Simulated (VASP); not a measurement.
SiO2 (Stishovite), 24 atoms in the cell. The typed cell holds 24 atoms: a = 4.185 Å, b = 8.370 Å, c = 5.338 Å, α = 90.00°, β = 90.00°, γ = 90.00°. 

| Property | Result |
| --- | --- |
| Program | VASP 6.6.1 |
| Task | single point |
| Functional | PBE |
| Potentials or basis | VASP PAW PBE potentials, release 64 (Si, O) |
| Cutoff | 520 eV |
| k mesh | 4 × 2 × 2 |
| Occupations | fermi-dirac, width 0.112 eV |
| Spin | no spin polarisation |
| Dipole correction | no |
| Further INCAR settings | LREAL = Auto; ALGO = Normal; EDIFF = 1e-06; NBANDS = 82 |

Potentials or basis: VASP PAW PBE potentials, release 64 (Si, O).

Run with:

```console
$ cat potpaw_PBE.64/Si/POTCAR potpaw_PBE.64/O/POTCAR > POTCAR
$ mpirun -np 1 vasp_std > vasp.out
```

Hardware: 1 thread of Intel(R) Xeon(R) Platinum 8488C (Sapphire Rapids) (shared host).

Question: How long does it take, and how much memory?

Answer: Run time: 2.3 min on 1 thread of Intel(R) Xeon(R) Platinum 8488C (Sapphire Rapids), with other jobs on the host, peak memory 0.32 GiB. Counts: scf iterations 14, k points 12.
